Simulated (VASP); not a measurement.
Ga2PN: relaxation of cell and atoms with PBE

Crystal: Ga2PN.

```
Ga P N
1.0
     3.49374    0.00000    0.00000
    -1.74687    3.02567    0.00000
     0.00000    0.00000    5.83408
Ga P N
2 1 1
Direct
  0.00000 0.00000 0.46625
  0.66667 0.33333 0.03908
  0.00000 0.00000 0.86826
  0.66667 0.33333 0.37441
```

```
Program                : VASP 6.6.1
Task                   : relaxation of cell and atoms
Functional             : PBE
Potentials or basis    : VASP PAW PBE potentials, release 64 (Ga_d, P, N)
Cutoff                 : 600 eV
k mesh                 : 12 × 12 × 8
Occupations            : fermi-dirac, width 0.15 eV
Spin                   : no spin polarisation
Target pressure        : 15 GPa
Dipole correction      : no
Further INCAR settings : ALGO = Normal; EDIFF = 1e-07; IBRION = 2; EDIFFG = -0.001; NSW = 80; ISIF = 3
```

- Relaxed volume: 14.35 Å³/atom
- Relaxed cell: a = 3.403 Å, b = 3.403 Å, c = 5.724 Å, α = 90.00°, β = 90.00°, γ = 120.00°
- Space group after relaxing (to 0.1 Å): P3m1 (No. 156)
- Energy change on relaxing (the run minimises the enthalpy): +64.3 meV/atom
- Ionic steps: 17
- Pressure after relaxing: 15.0 GPa
- Band gap on the k mesh: zero (bands 18 and 19 overlap by 0.21 eV)

The path:
```
step  energy change (eV)  largest force (eV/Å)  pressure (GPa)  volume (Å³)
   1              0.0000                0.0310            4.95        61.67
   2              0.8134                0.7645           29.59        53.43
   3              0.2413                0.3148           14.87        57.65
   4              0.2487                0.3222           15.04        57.57
   5              0.2573                0.1200           15.08        57.42
   6              0.2588                0.1270           15.09        57.40
   7              0.2539                0.0438           14.87        57.45
   8              0.2549                0.0261           14.96        57.44
   9              0.2568                0.0159           14.99        57.42
  10              0.2565                0.0113           14.98        57.42
  11              0.2579                0.0054           15.04        57.41
  12              0.2579                0.0050           15.02        57.41
  13              0.2569                0.0023           14.98        57.42
  14              0.2571                0.0022           15.00        57.42
  15              0.2570                0.0021           14.99        57.42
  16              0.2570                0.0021           14.99        57.42
  17              0.2573                0.0006           15.01        57.41
```

Final structure:
```
Ga P N
1.0
     3.40317    0.00000    0.00000
    -1.70158    2.94723    0.00000
     0.00000    0.00000    5.72429
Ga P N
2 1 1
Direct
  0.00000 0.00000 0.46608
  0.66667 0.33333 0.04031
  0.00000 0.00000 0.86526
  0.66667 0.33333 0.37634
```

Levels at points of the mesh, in eV from the Fermi level:
```
           k point  band 15  band 16  band 17  band 18  band 19  band 20  band 21  band 22
(0.00, 0.00, 0.00)    -3.24    -1.87    -1.08     0.12     0.12     4.35     4.89     4.89
(0.50, 0.00, 0.00)    -5.90    -4.58    -3.97    -1.69     1.31     2.61     3.12     5.45
(0.00, 0.00, 0.50)    -3.17    -3.17    -0.03    -0.03     0.80     3.24     5.09     5.17
(0.50, 0.00, 0.50)    -4.39    -4.06    -3.17    -2.10     0.73     2.31     2.88     3.79
```

Run time: 35 min on 1 thread of Oxide Virtual Turin-like Processor (shared host), peak memory 0.32 GiB.

Caveat: the cell is relaxed towards a set pressure, so the run minimises the enthalpy, not the energy; semilocal functionals underestimate gaps, and a narrow one can read as zero.
